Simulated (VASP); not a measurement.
# GaN in VASP: further runs

The runs below take GaN through single point, with PBE.

All numbers are computed with VASP 6.6.1; they aren't measurements. Logs are shortened: lines on timing, memory, paths and dates and some standing lists are left out, and cuts for length are marked.

**1. The cell of the first run**

The cell holds a slab with vacuum, 2 atoms: a = 3.095 Å, b = 3.095 Å, c = 28.000 Å, α = 90.00°, β = 90.00°, γ = 120.00°.

**2. Single point, PBE**

File INCAR:

```
SYSTEM = GaN
  PREC = Accurate
  ENCUT = 520
  EDIFF = 1E-6
  ISMEAR = 0
  SIGMA = 0.02
  LREAL = .False.
  LASPH = .True.
  NELM = 120
  ALGO = Normal
  ISIF = 2
  LWAVE = .False.
  LCHARG = .False.
  LDIPOL = .True.
  IDIPOL = 3
  DIPOL = 0.5 0.5 0.500
  GGA = PE
  NBANDS = 16
  GGA_COMPAT = .False.
  NELMDL = -8
```

File KPOINTS:

```
Automatic mesh
0
Gamma
  12 12 1
  0 0 0
```

File POSCAR:

```
GaN
1.0
    3.0950000000      0.0000000000      0.0000000000
   -1.5475000000      2.6803486247      0.0000000000
    0.0000000000      0.0000000000     28.0000000000
Ga N
1 1
Direct
    0.3333333333      0.6666666667      0.5025535714
    0.6666666667      0.3333333333      0.4974464286
```

Potentials or basis: VASP PAW PBE potentials, release 64 (Ga_d, N).

Command:

```console
$ cat potpaw_PBE.64/Ga_d/POTCAR potpaw_PBE.64/N/POTCAR > POTCAR
$ mpirun -np 1 vasp_std > vasp.out
```

OUTCAR:

```text
SYSTEM = GaN
   PREC = Accurate
   ENCUT = 520
   EDIFF = 1E-6
   ISMEAR = 0
   LREAL = .False.
   LASPH = .True.
   NELM = 120
   ISIF = 2
   GGA = PE
   NELMDL = -8

 ion  position               nearest neighbor table
   1  0.333  0.667  0.503-   2 1.79   2 1.79   2 1.79
   2  0.667  0.333  0.497-   1 1.79   1 1.79   1 1.79

  LATTYP: Found a hexagonal cell.
 ALAT       =     3.0950000000
 C/A-ratio  =     9.0468497577

  Lattice vectors:

 A1 = (   3.0950000000,   0.0000000000,   0.0000000000)
 A2 = (  -1.5475000000,   2.6803486247,   0.0000000000)
 A3 = (   0.0000000000,   0.0000000000,  28.0000000000)

Analysis of symmetry for initial positions (statically):
=====================================================================
 Subroutine PRICEL returns:
 Original cell was already a primitive cell.

 Routine SETGRP: Setting up the symmetry group for a
 hexagonal supercell.

 Subroutine GETGRP returns: Found  6 space group operations
 (whereof  6 operations were pure point group operations)
 out of a pool of 24 trial point group operations.

The static configuration has the point symmetry C_3v.

Analysis of symmetry for dynamics (positions and initial velocities):
=====================================================================
 Subroutine PRICEL returns:
 Original cell was already a primitive cell.

 Routine SETGRP: Setting up the symmetry group for a
 hexagonal supercell.

 Subroutine GETGRP returns: Found  6 space group operations
 (whereof  6 operations were pure point group operations)
 out of a pool of 24 trial point group operations.

The dynamic configuration has the point symmetry C_3v.

 Subroutine INISYM returns: Found  6 space group operations
 (whereof  6 operations are pure point group operations),
 and found     1 'primitive' translations

----------------------------------------------------------------------------------------

                                     Primitive cell

  volume of cell :     232.2790

  direct lattice vectors                    reciprocal lattice vectors
     3.095000000  0.000000000  0.000000000     0.323101777  0.186542898  0.000000000
    -1.547500000  2.680348625  0.000000000     0.000000000  0.373085796  0.000000000
     0.000000000  0.000000000 28.000000000     0.000000000  0.000000000  0.035714286

  length of vectors
     3.095000000  3.095000000 28.000000000     0.373085796  0.373085796  0.035714286

  position of ions in fractional coordinates (direct lattice)
     0.333333333  0.666666667  0.502553571
     0.666666667  0.333333333  0.497446429
[... 77 lines left out ...]
   ISIF   =      2    stress and relaxation
   ISYM   =      2    0-nonsym 1-usesym 2-fastsym
   POTIM  = 0.5000    time-step for ionic-motion
   TEBEG  =    0.0;   TEEND  =   0.0 temperature during run
   PSTRESS=    0.0 pullay stress
   NELECT =      18.0000    total number of electrons
   NUPDOWN=      -1.0000    fix difference up-down
   EMIN   =  10.00;   EMAX   =-10.00  energy-range for DOS
   EFERMI =   0.00;   METHOD = LEGACY
   ISMEAR =     0;   SIGMA  =   0.02  broadening in eV -4-tet -1-fermi 0-gaus
   EFERMI_NEDOS =   21; number of points for ismear=-14 and -15
   IALGO  =     38    algorithm
   IMIX   =      4    mixing-type and parameters
     AMIX     =   0.40;   BMIX     =  1.00
     AMIX_MAG =   1.60;   BMIX_MAG =  1.00
  volume/ion in A,a.u.               =     116.14       783.75
  Fermi-wavevector in a.u.,A,eV,Ry     =   0.697958  1.318949  6.628007  0.487145
  Thomas-Fermi vector in A             =   1.781429
   LORBIT       =      0    0 simple, 1 ext, 2 COOP (PROOUT), +10 PAW based schemes
   GGA     = PE    functional components
   LHFCALC =     F    Hartree Fock is set to
   AEXX    =    0.0000 exact exchange contribution
   IVDW    =     0    specifies the selected vdW correction
   LEPSILON=     F    determine dielectric tensor
   LRPA    =     F    only Hartree local field effects (RPA)
 non-spin polarized calculation
 Gauss-broadening in eV      SIGMA  =   0.02
  energy-cutoff  :      520.00
  volume of cell :      232.28
 maximum number of plane-waves:      6308
 NGX is ok and might be reduce to    24
   NGX = 11   NGY = 11   NGZ =105

 number of electron      18.0000003 magnetization

 dipolmoment           0.000000      0.000000     -0.041951 electrons x Angstroem

 Free energy of the ion-electron system (eV)
  ---------------------------------------------------
  ext. energy  EPLUGINS =         0.00000000
  ---------------------------------------------------
  free energy    TOTEN  =       -11.26945397 eV

  energy without entropy =      -11.26945397  energy(sigma->0) =      -11.26945397

 E-fermi :  -4.1813     XC(G=0):  -1.6344

 val. band max:       -4.2754534620   @ k =   0.0000   0.0000   0.0000
 cond. band min:      -1.6649616185   @ k =   0.0000   0.0000   0.0000
 fundamental gap:      2.6104918435
 Fermi energy:        -4.1812883501

 k-point     1 :       0.0000    0.0000    0.0000
  band No.  band energies     occupation
      1     -19.9839      2.00000
      2     -17.5396      2.00000
      3     -17.5396      2.00000
      4     -17.1450      2.00000
      5     -17.1450      2.00000
      6     -16.5486      2.00000
[... 338 lines left out ...]
      3     -17.2894      2.00000
      4     -17.2408      2.00000
      5     -17.1135      2.00000
      6     -14.8570      2.00000
[... 8 lines left out ...]
     15       7.3460      0.00000
     16       7.5348      0.00000

------------------------ aborting loop because EDIFF is reached ----------------------------------------

 vacuum level on the upper side and lower side of the slab       (xc-potential included)        -0.458         0.440

  FORCE on cell =-STRESS in cart. coord.  units (eV):
  Direction    XX          YY          ZZ          XY          YZ          ZX
  --------------------------------------------------------------------------------------
  -------------------------------------------------------------------------------------
  Total        4.2979961      4.2979961     -0.0656526      0.0000000     -0.0000000      0.0000000
  in kB       29.6460358     29.6460358     -0.4528483      0.0000000     -0.0000000      0.0000000
  external PRESSURE =      19.6130744 kB  Pullay stress =       0.0000000 kB

 VOLUME and BASIS-vectors are now :
 -----------------------------------------------------------------------------
  energy-cutoff  :      520.00
  volume of cell :      232.28
      direct lattice vectors                 reciprocal lattice vectors
     3.095000000  0.000000000  0.000000000     0.323101777  0.186542898  0.000000000
    -1.547500000  2.680348625  0.000000000     0.000000000  0.373085796  0.000000000
     0.000000000  0.000000000 28.000000000     0.000000000  0.000000000  0.035714286

 POSITION                                       TOTAL-FORCE (eV/Angst)
 -----------------------------------------------------------------------------------
     -0.00000      1.78690     14.07150        -0.000000     -0.000000     -0.378856
      1.54750      0.89345     13.92850         0.000000      0.000000      0.378856
 -----------------------------------------------------------------------------------
    total drift:                               -0.000001     -0.000001     -0.000506

  FREE ENERGIE OF THE ION-ELECTRON SYSTEM (eV)
  ---------------------------------------------------
  free  energy   TOTEN  =       -11.2694539741 eV

  energy  without entropy=      -11.2694539741  energy(sigma->0) =      -11.26945397

 vacuum level on the upper side and lower side of the slab         0.522         1.438
```

stdout:

```text
POSCAR found type information on POSCAR GaN
 POSCAR found :  2 types and       2 ions
 scaLAPACK will be used
 LDA part: xc-table for (Slater+PW92), standard interpolation
 POSCAR, INCAR and KPOINTS ok, starting setup
 FFT: planning ... GRIDC
 FFT: planning ... GRID_SOFT
 FFT: planning ... GRID
 WAVECAR not read
 entering main loop
```

Run time: 3.3 min. Hardware: 1 thread of Intel Xeon (Emerald Rapids), shared host; peak memory 0.34 GiB.

What came out:

* Free energy: -11.2695 eV
* Largest force: 0.379 eV/Å
* Band gap on the k mesh: 2.61 eV

Forces in eV/Å, atoms in the order of the input:
```
Ga   0.000  0.000 -0.379
N    0.000  0.000  0.379
```

Levels at points of the mesh, in eV from the valence-band top:
```
           k point  band 7  band 8  band 9  band 10  band 11  band 12
(0.00, 0.00, 0.00)   -2.97    0.00    0.00     2.61     4.62     5.02
(0.50, 0.00, 0.00)   -6.30   -2.05   -0.42     4.72     6.08     8.72
```

**3. Single point, PBE**

This run uses another cell than the first one.

File INCAR:

```
SYSTEM = GaN
PREC     = Accurate       ! precision mode
ENCUT    = 520            ! plane-wave cutoff, eV
EDIFF    = 1E-6           ! SCF threshold, eV
ISMEAR   = 0              ! smearing method
SIGMA    = 0.02           ! smearing width, eV
LREAL    = .False.        ! projectors in reciprocal space
LASPH    = .True.         ! aspherical terms in the spheres
NELM     = 120            ! most SCF steps
ALGO     = Normal         ! electronic algorithm
ISIF     = 2              ! what is computed and relaxed
LWAVE    = .False.        ! write WAVECAR
LCHARG   = .False.        ! write CHGCAR
LDIPOL   = .True.       
IDIPOL   = 3            
DIPOL    = 0.5 0.5 0.500
GGA      = PE             ! functional
NBANDS   = 16             ! bands
GGA_COMPAT= .False.      
NELMDL   = -8
```

KPOINTS is that of step 2.

File POSCAR:

```
GaN
1.0
    3.2190000000      0.0000000000      0.0000000000
   -1.6095000000      2.7877357748      0.0000000000
    0.0000000000      0.0000000000     28.0000000000
Ga N
1 1
Direct
    0.3333333333      0.6666666667      0.5101964286
    0.6666666667      0.3333333333      0.4898035714
```

Potentials or basis: VASP PAW PBE potentials, release 64 (Ga_d, N).

Command:

```console
$ cat potpaw_PBE.64/Ga_d/POTCAR potpaw_PBE.64/N/POTCAR > POTCAR
$ mpirun -np 1 vasp_std > vasp.out
```

Run time: 2.3 min. Hardware: 1 thread of Intel Xeon 8481C, shared host; peak memory 0.34 GiB.

It converged, with:

| Quantity | Value |
| --- | --- |
| Free energy | -10.8049 eV |
| Largest force | 2.504 eV/Å |
| Band gap on the k mesh | 1.52 eV |

Forces in eV/Å, atoms in the order of the input:
```
Ga   0.000  0.000 -2.504
N    0.000  0.000  2.504
```

Levels at points of the mesh, in eV from the valence-band top:
```tsv
k point	band 6	band 7	band 8	band 9	band 10	band 11	band 12	band 13
(0.00, 0.00, 0.00)	-12.77	-3.26	0.00	0.00	1.52	3.79	4.36	5.12
(0.50, 0.00, 0.00)	-11.35	-5.57	-1.42	-0.75	2.71	5.04	7.77	8.64
```
